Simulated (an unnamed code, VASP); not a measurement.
**Two plane-wave programs on TiO**

```
CELL_PARAMETERS angstrom
5.32366 0.00000 0.00000
0.00000 5.32366 0.00000
0.00000 0.00000 2.66183
ATOMIC_POSITIONS crystal
Ti 0.99620 0.00725 0.01525
Ti 0.99816 0.49267 0.01871
Ti 0.49133 0.00176 0.01620
Ti 0.49588 0.49376 0.01776
O 0.24659 0.24533 0.52302
O 0.25984 0.75098 0.52733
O 0.75137 0.25553 0.52333
O 0.74620 0.75145 0.51235
```

Alike in both runs: task single point; functional PBE; k mesh 1 × 1 × 1; collinear spin.

|  | VASP | unnamed code |
| --- | --- | --- |
| version | VASP 6.6.1 | unnamed-code development build ahead of 0.2.0 |
| potentials or method | VASP PAW PBE potentials, release 64 (Ti_sv, O) | norm-conserving potentials, plane waves, scalar-relativistic |
| plane-wave cutoff (eV) | 600 | 1240 |
| occupations | fermi-dirac, width 0.1 eV | fermi-dirac |

VASP gave:

```
net moment per atom (μB)                                      : 0.00
size of the moment on the site where the two differ most (μB) : 0.21
```

**Question.** Estimate the unnamed code's values.

**Answer.** net moment per atom (μB): 0.00; size of the moment on the site where the two differ most (μB): 0.32.

Site moments also hang on the region over which each program counts them. The unnamed code's warnings: negative readings unjudged, seeded moment not kept, stability check not made.

The k mesh is coarse, so the values compare programs but aren't converged.
